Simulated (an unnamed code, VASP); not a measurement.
**Two plane-wave programs on Ta2AlC2N**

```
CELL_PARAMETERS angstrom
3.08320 -3.55296 0.00000
3.08320 3.55296 0.00000
0.00000 0.00000 3.20187
ATOMIC_POSITIONS crystal
Ta 0.00000 0.50000 0.50000
Ta 0.50000 0.00000 0.50000
Al 0.50000 0.50000 0.00000
C 0.22587 0.77413 0.00000
C 0.77413 0.22587 0.00000
N 0.00000 0.00000 0.50000
```

Change from the starting cell: species swapped into the CeB2Ir2Rh type (Cmmm, No. 65).

Alike in both runs: functional PBE; k mesh 8 × 8 × 12; occupations gaussian, width 0.1 eV; no spin polarisation.

The unnamed code relaxed the structure, and its values are those at the end. VASP's run is a single point on that final structure, the one shown.

|  | VASP | unnamed code |
| --- | --- | --- |
| version | VASP 6.6.1 | unnamed code |
| potentials or method | VASP PAW PBE potentials, release 64 (Ta_sv_GW, Al, C, N) | scalar-relativistic, plane waves, PAW |
| plane-wave cutoff (eV) | 700 | 420 |
| valence electrons in the cell | 42 | 42 |

The unnamed code gave:

```
gap on the k mesh at the Fermi level (eV) : none
pressure (GPa)                            : 0.0
```

Problem. Which values does VASP return?

Solution. gap on the k mesh at the Fermi level (eV): none; pressure (GPa): -0.1.

A gap of «none» marks a metal or a gap that the smearing closes.

Spin-orbit coupling is off throughout.

Time and hardware:

|  | unnamed code | VASP |
| --- | --- | --- |
| wall time | 6.5 min | not given |
| run on | 1 thread | 1 core |
| processor | Intel Xeon at 2.5 GHz (Skylake/Cascade Lake) | AMD EPYC 7R43 (Zen 3) |
| launch command | `dft run input.yaml --threads 1 --pin off --max-ram 2560MiB --backend cpu --events-out ev --progress --plain --runs-dir out` | `mpirun -np 1 vasp_std > vasp.out` |

Each run was timed once on a host shared with other jobs, which can slow it. The unnamed code's time covers its whole relaxation, of 11 steps. The unnamed code was a development build.
